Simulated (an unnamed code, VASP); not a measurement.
Two plane-wave programs on Lu

Contents of INCAR:

```
SYSTEM = Lu
PREC = Accurate
ENCUT = 520
EDIFF = 1E-6
ISMEAR = 0
SIGMA = 0.1
LREAL = .FALSE.
LASPH = .TRUE.
NELM = 100
ALGO = Normal
ISIF = 2
LWAVE = .FALSE.
LCHARG = .FALSE.
GGA = PE
NBANDS = 18
```

The input KPOINTS:

```
regular mesh
0
G
  6 6 6
  0 0 0
```

Contents of POSCAR:

```
Lu
1.0
    0.0000000000      2.4359809000      2.4359809000
    2.4359809000      0.0000000000      2.4359809000
    2.4359809000      2.4359809000      0.0000000000
Lu
1
Direct
    0.0000000000      0.0000000000      0.0000000000
```

Input for the unnamed code:

```yaml
crystal:
  lattice:
    - [0.0, 2.4359809, 2.4359809]
    - [2.4359809, 0.0, 2.4359809]
    - [2.4359809, 2.4359809, 0.0]
  atoms:
    - { symbol: Lu, position: [0.0, 0.0, 0.0] }
basis:
  ecutwfc: 420
kpoints:
  mp_grid: { grid: [6, 6, 6] }
hamiltonian:
  xc: pbe
scf:
  occupations: { method: gaussian, width: 0.1 }
  lower_state_search: "off"
output:
  forces: true
  stress: true
  eigenvalues: true
```

Alike in both runs: task single point; functional PBE; k mesh 6 × 6 × 6; occupations gaussian, width 0.1 eV; no spin polarisation.

|  | VASP | unnamed code |
| --- | --- | --- |
| version | VASP 6.6.1 | unnamed code |
| potentials or method | VASP PAW PBE potentials, release 64 (Lu) | scalar-relativistic, plane waves, PAW |
| plane-wave cutoff (eV) | 520 | 420 |
| valence electrons in the cell | 25 | 25 |

|  | VASP | unnamed code | unnamed code less VASP |
| --- | --- | --- | --- |
| gap on the k mesh at the Fermi level (eV) | none | none | - |
| pressure (GPa) | 0.5 | 0.4 | -0.12 |

A gap of «none» marks a metal or a gap that the smearing closes. With one functional, cell and mesh, what is left measures potentials, basis and numerics.

The k mesh is coarse, so the values compare programs but aren't converged. Spin-orbit coupling is off throughout.

Run times:

|  | unnamed code | VASP |
| --- | --- | --- |
| wall time | 0.87 s | not given |
| run on | 1 thread | 1 core |
| processor | Intel Xeon Platinum 8259CL (Skylake/Cascade Lake) | virtual AMD Turin |
| launch command | `dft run input.yaml --threads 1 --pin off --max-ram 3072MiB --backend cpu --events-out ev --progress --plain --runs-dir out` | `mpirun -np 1 vasp_std > vasp.out` |

Each run was timed once on a shared host, so it is rough. A time includes anything else that the run computed. The unnamed code was a development build.
